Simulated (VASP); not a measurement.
# GaN (v_r2.b) in VASP: single point with PBE+D3(BJ)

Aim: the single point of GaN (v_r2.b) with PBE+D3(BJ).

All numbers are computed with VASP 6.6.1; they aren't measurements. Logs are shortened: lines on timing, memory, paths and dates and some standing lists are left out, and cuts for length are marked.

**1. The cell of the first run**

The cell holds a slab with vacuum, 2 atoms: a = 3.259 Å, b = 3.259 Å, c = 21.320 Å, α = 90.00°, β = 90.00°, γ = 120.00°.

**2. Single point, PBE+D3(BJ)**

Input file INCAR:

```
SYSTEM = GaN
  PREC = Accurate
  ENCUT = 520
  EDIFF = 1E-6
  ISMEAR = 0
  SIGMA = 0.04
  LREAL = .False.
  LASPH = .True.
  NELM = 120
  ALGO = Normal
  ISIF = 2
  LWAVE = .False.
  LCHARG = .False.
  LDIPOL = .True.
  IDIPOL = 3
  DIPOL = 0.5 0.5 0.657
  GGA = PE
  IVDW = 12
  NBANDS = 16
  GGA_COMPAT = .False.
  NELMDL = -8
```

Input file KPOINTS:

```
regular mesh
0
Gamma
  12 12 1
  0 0 0
```

Input file POSCAR:

```
GaN
1.0
    3.2591232311      0.0000000000      0.0000000000
   -1.6295616155      2.8224835122      0.0000000000
    0.0000000000      0.0000000000     21.3200000000
Ga N
1 1
Direct
    0.3333333333      0.6666666667      0.6560337652
    0.6666666667      0.3333333333      0.6574327665
```

Potentials or basis: VASP PAW PBE potentials, release 64 (Ga_d, N).

Command:

```sh
$ cat potpaw_PBE.64/Ga_d/POTCAR potpaw_PBE.64/N/POTCAR > POTCAR
$ mpirun -np 1 vasp_std > vasp.out
```

OUTCAR:

```text
SYSTEM = GaN
   PREC = Accurate
   ENCUT = 520
   EDIFF = 1E-6
   ISMEAR = 0
   LREAL = .False.
   LASPH = .True.
   NELM = 120
   ISIF = 2
   GGA = PE
   IVDW = 12
   NELMDL = -8
 IVDW          = 12

 ion  position               nearest neighbor table
   1  0.333  0.667  0.656-   2 1.88   2 1.88   2 1.88
   2  0.667  0.333  0.657-   1 1.88   1 1.88   1 1.88

  LATTYP: Found a hexagonal cell.
 ALAT       =     3.2591232311
 C/A-ratio  =     6.5416366575

  Lattice vectors:

 A1 = (   3.2591232311,   0.0000000000,   0.0000000000)
 A2 = (  -1.6295616155,   2.8224835122,   0.0000000000)
 A3 = (   0.0000000000,   0.0000000000,  21.3200000000)

Analysis of symmetry for initial positions (statically):
=====================================================================
 Subroutine PRICEL returns:
 Original cell was already a primitive cell.

 Routine SETGRP: Setting up the symmetry group for a
 hexagonal supercell.

 Subroutine GETGRP returns: Found  6 space group operations
 (whereof  6 operations were pure point group operations)
 out of a pool of 24 trial point group operations.

The static configuration has the point symmetry C_3v.

Analysis of symmetry for dynamics (positions and initial velocities):
=====================================================================
 Subroutine PRICEL returns:
 Original cell was already a primitive cell.

 Routine SETGRP: Setting up the symmetry group for a
 hexagonal supercell.

 Subroutine GETGRP returns: Found  6 space group operations
 (whereof  6 operations were pure point group operations)
 out of a pool of 24 trial point group operations.

The dynamic configuration has the point symmetry C_3v.

 Subroutine INISYM returns: Found  6 space group operations
 (whereof  6 operations are pure point group operations),
 and found     1 'primitive' translations

----------------------------------------------------------------------------------------

                                     Primitive cell

  volume of cell :     196.1189

  direct lattice vectors                    reciprocal lattice vectors
     3.259123231  0.000000000  0.000000000     0.306830988  0.177148953  0.000000000
    -1.629561615  2.822483512  0.000000000     0.000000000  0.354297907  0.000000000
     0.000000000  0.000000000 21.320000000     0.000000000  0.000000000  0.046904315

  length of vectors
     3.259123231  3.259123231 21.320000000     0.354297907  0.354297907  0.046904315

  position of ions in fractional coordinates (direct lattice)
     0.333333333  0.666666667  0.656033765
     0.666666667  0.333333333  0.657432767

  ion indices of the primitive-cell ions
   primitive index   ion index
                 1           1
                 2           2

----------------------------------------------------------------------------------------

 KPOINTS: regular mesh

Automatic generation of k-mesh.
 Grid dimensions read from file:
 generate k-points for:   12   12    1

 Generating k-lattice:

  Cartesian coordinates                     Fractional coordinates (reciprocal lattice)
     0.025569249  0.014762413  0.000000000     0.083333333  0.000000000  0.000000000
     0.000000000  0.029524826  0.000000000     0.000000000  0.083333333  0.000000000
     0.000000000  0.000000000  0.046904315     0.000000000  0.000000000  1.000000000

  Length of vectors
     0.029524826  0.029524826  0.046904315

  Shift w.r.t. Gamma in fractional coordinates (k-lattice)
     0.000000000  0.000000000  0.000000000

 Subroutine IBZKPT returns following result:
 ===========================================

 Found     19 irreducible k-points:

 Following reciprocal coordinates:
            Coordinates               Weight
  0.000000  0.000000  0.000000      1.000000
  0.083333  0.000000  0.000000      6.000000
  0.166667  0.000000  0.000000      6.000000
  0.250000  0.000000  0.000000      6.000000
  0.333333  0.000000  0.000000      6.000000
  0.416667  0.000000  0.000000      6.000000
[... 11 lines left out ...]
  0.333333  0.250000  0.000000     12.000000
  0.333333  0.333333  0.000000      2.000000
   k-points           NKPTS =     19   k-points in BZ     NKDIM =     19   number of bands    NBANDS=     16
   number of dos      NEDOS =    301   number of ions     NIONS =      2
   total plane-waves  NPLWV =  92160
   dimension x,y,z NGX =    24 NGY =   24 NGZ =  160
   dimension x,y,z NGXF=    48 NGYF=   48 NGZF=  320
   ions per type =               1   1
   NGX,Y,Z   is equivalent  to a cutoff of  12.24, 12.24, 12.48 a.u.
   NGXF,Y,Z  is equivalent  to a cutoff of  24.48, 24.48, 24.95 a.u.
 SYSTEM =  GaN
   PREC   = accura    normal or accurate (medium, high low for compatibility)
   ISTART =      0    job   : 0-new  1-cont  2-samecut
   ICHARG =      2    charge: 1-file 2-atom 10-const
   ISPIN  =      1    spin polarized calculation?
   LNONCOLLINEAR =      F non collinear calculations
   LSORBIT =      F    spin-orbit coupling
   LASPH  =      T    aspherical Exc in radial PAW
   ENCUT  =  520.0 eV  38.22 Ry    6.18 a.u.   6.06  6.06 39.64*2*pi/ulx,y,z
   NELM   =    120;   NELMIN=  2; NELMDL= -8     # of ELM steps
   EDIFF  = 0.1E-05   stopping-criterion for ELM
   LREAL  =      F    real-space projection
   EDIFFG = 0.1E-04   stopping-criterion for IOM
   NSW    =      0    number of steps for IOM
   IBRION =     -1    ionic relax: 0-MD 1-quasi-New 2-CG
   NFREE  =      0    steps in history (QN), initial steepest desc. (CG)
   ISIF   =      2    stress and relaxation
   ISYM   =      2    0-nonsym 1-usesym 2-fastsym
   POTIM  = 0.5000    time-step for ionic-motion
   TEBEG  =    0.0;   TEEND  =   0.0 temperature during run
   PSTRESS=    0.0 pullay stress
   NELECT =      18.0000    total number of electrons
   NUPDOWN=      -1.0000    fix difference up-down
   EMIN   =  10.00;   EMAX   =-10.00  energy-range for DOS
   EFERMI =   0.00;   METHOD = LEGACY
   ISMEAR =     0;   SIGMA  =   0.04  broadening in eV -4-tet -1-fermi 0-gaus
   EFERMI_NEDOS =   21; number of points for ismear=-14 and -15
   IALGO  =     38    algorithm
   IMIX   =      4    mixing-type and parameters
     AMIX     =   0.40;   BMIX     =  1.00
     AMIX_MAG =   1.60;   BMIX_MAG =  1.00
  volume/ion in A,a.u.               =      98.06       661.74
  Fermi-wavevector in a.u.,A,eV,Ry     =   0.738458  1.395483  7.419534  0.545320
  Thomas-Fermi vector in A             =   1.832385
   LORBIT       =      0    0 simple, 1 ext, 2 COOP (PROOUT), +10 PAW based schemes
   GGA     = PE    functional components
   LHFCALC =     F    Hartree Fock is set to
   AEXX    =    0.0000 exact exchange contribution
   IVDW    =    12    specifies the selected vdW correction
   LEPSILON=     F    determine dielectric tensor
   LRPA    =     F    only Hartree local field effects (RPA)
 non-spin polarized calculation
 Gauss-broadening in eV      SIGMA  =   0.04
  energy-cutoff  :      520.00
  volume of cell :      196.12
 maximum number of plane-waves:      5358
   NGX = 13   NGY = 13   NGZ = 79

 dipolmoment           0.000000      0.000000     -0.000000 electrons x Angstroem

 number of electron      18.0000004 magnetization

 dipolmoment           0.000000      0.000000      0.008592 electrons x Angstroem

 Free energy of the ion-electron system (eV)
  ---------------------------------------------------
  ext. energy  EPLUGINS =         0.00000000
  ---------------------------------------------------
  free energy    TOTEN  =       -11.43001697 eV

  energy without entropy =      -11.43001697  energy(sigma->0) =      -11.43001697

 E-fermi :  -3.8958     XC(G=0):  -2.0560

 val. band max:       -4.1084605077   @ k =   0.3333   0.3333   0.0000
 cond. band min:      -2.2235732049   @ k =   0.0000   0.0000   0.0000
 fundamental gap:      1.8848873028
 Fermi energy:        -3.8958115151

 k-point     1 :       0.0000    0.0000    0.0000
  band No.  band energies     occupation
      1     -19.2106      2.00000
      2     -17.5311      2.00000
      3     -17.5311      2.00000
      4     -17.3481      2.00000
      5     -17.3481      2.00000
      6     -16.6438      2.00000
[... 8 lines left out ...]
     15       2.8980      0.00000
     16       3.2443      0.00000

 k-point     2 :       0.0833    0.0000    0.0000
  band No.  band energies     occupation
      1     -19.1638      2.00000
      2     -17.5364      2.00000
      3     -17.5141      2.00000
      4     -17.3553      2.00000
      5     -17.3492      2.00000
      6     -16.6034      2.00000
[... 8 lines left out ...]
     15       3.0426      0.00000
     16       3.3062      0.00000

 k-point     3 :       0.1667    0.0000    0.0000
  band No.  band energies     occupation
      1     -19.0406      2.00000
      2     -17.5453      2.00000
      3     -17.4671      2.00000
      4     -17.3746      2.00000
      5     -17.3520      2.00000
      6     -16.4781      2.00000
[... 8 lines left out ...]
     15       3.4448      0.00000
     16       3.4953      0.00000

 k-point     4 :       0.2500    0.0000    0.0000
  band No.  band energies     occupation
      1     -18.8881      2.00000
      2     -17.5439      2.00000
      3     -17.4019      2.00000
      4     -17.4005      2.00000
      5     -17.3554      2.00000
      6     -16.2567      2.00000
[... 8 lines left out ...]
     15       3.8375      0.00000
     16       3.9540      0.00000
[... 229 lines left out ...]
 k-point    17 :       0.2500    0.2500    0.0000
  band No.  band energies     occupation
      1     -18.6361      2.00000
      2     -17.5475      2.00000
      3     -17.4347      2.00000
      4     -17.3806      2.00000
      5     -17.2834      2.00000
      6     -15.4677      2.00000
[... 8 lines left out ...]
     15       5.2673      0.00000
     16       5.4991      0.00000

 k-point    18 :       0.3333    0.2500    0.0000
  band No.  band energies     occupation
      1     -18.5973      2.00000
      2     -17.5444      2.00000
      3     -17.4378      2.00000
      4     -17.3878      2.00000
      5     -17.2719      2.00000
      6     -15.2422      2.00000
[... 8 lines left out ...]
     15       6.1882      0.00000
     16       6.2390      0.00000

 k-point    19 :       0.3333    0.3333    0.0000
  band No.  band energies     occupation
      1     -18.5802      2.00000
      2     -17.5486      2.00000
      3     -17.4356      2.00000
      4     -17.3937      2.00000
      5     -17.2712      2.00000
      6     -15.1509      2.00000
[... 8 lines left out ...]
     15       6.8625      0.00000
     16       7.1535      0.00000

------------------------ aborting loop because EDIFF is reached ----------------------------------------

 vacuum level on the upper side and lower side of the slab       (xc-potential included)        -0.090        -0.257

 Edisp (eV)   -0.17106

 E8    (eV) :    -0.0727

  FORCE on cell =-STRESS in cart. coord.  units (eV):
  Direction    XX          YY          ZZ          XY          YZ          ZX
  --------------------------------------------------------------------------------------
  -------------------------------------------------------------------------------------
  Total      -1.71991    -1.71991    -0.01460    -0.00000     0.00000     0.00000
  in kB     -14.05067   -14.05067    -0.11925    -0.00000     0.00000     0.00000
  external pressure =       -9.41 kB  Pullay stress =        0.00 kB

 VOLUME and BASIS-vectors are now :
 -----------------------------------------------------------------------------
  energy-cutoff  :      520.00
  volume of cell :      196.12
      direct lattice vectors                 reciprocal lattice vectors
     3.259123231  0.000000000  0.000000000     0.306830988  0.177148953  0.000000000
    -1.629561615  2.822483512  0.000000000     0.000000000  0.354297907  0.000000000
     0.000000000  0.000000000 21.320000000     0.000000000  0.000000000  0.046904315

 POSITION                                       TOTAL-FORCE (eV/Angst)
 -----------------------------------------------------------------------------------
     -0.00000      1.88166     13.98664         0.000000      0.000000      0.110750
      1.62956      0.94083     14.01647        -0.000000     -0.000000     -0.110750
 -----------------------------------------------------------------------------------
    total drift:                                0.000005     -0.000002      0.000582

  FREE ENERGIE OF THE ION-ELECTRON SYSTEM (eV)
  ---------------------------------------------------
  free  energy   TOTEN  =       -11.6010800122 eV

  energy  without entropy=      -11.6010800122  energy(sigma->0) =      -11.60108001

 vacuum level on the upper side and lower side of the slab         1.133         0.964
```

Run time: 82 s. Hardware: 1 thread of AMD EPYC 7R43 (Zen 3), shared host; peak memory 0.27 GiB.

What came out:

| Property | Result |
| --- | --- |
| Free energy | -11.6011 eV |
| Largest force | 0.111 eV/Å |
| Band gap on the k mesh | 1.88 eV, indirect (least direct gap 2.29 eV) |
| Dispersion energy per atom | -0.086 eV |

Forces in eV/Å, atoms in the order of the input:
```
Ga   0.000  0.000  0.111
N    0.000  0.000 -0.111
```

Levels at points of the mesh, in eV from the valence-band top:
| k point | band 5 | band 6 | band 7 | band 8 | band 9 | band 10 | band 11 | band 12 | band 13 | band 14 |
| --- | --- | --- | --- | --- | --- | --- | --- | --- | --- | --- |
| (0.00, 0.00, 0.00) | -13.24 | -12.54 | -2.44 | -0.41 | -0.41 | 1.88 | 4.75 | 5.09 | 5.54 | 6.00 |
| (0.50, 0.00, 0.00) | -13.15 | -11.37 | -5.99 | -2.07 | -0.32 | 4.63 | 4.93 | 8.08 | 9.08 | 9.39 |
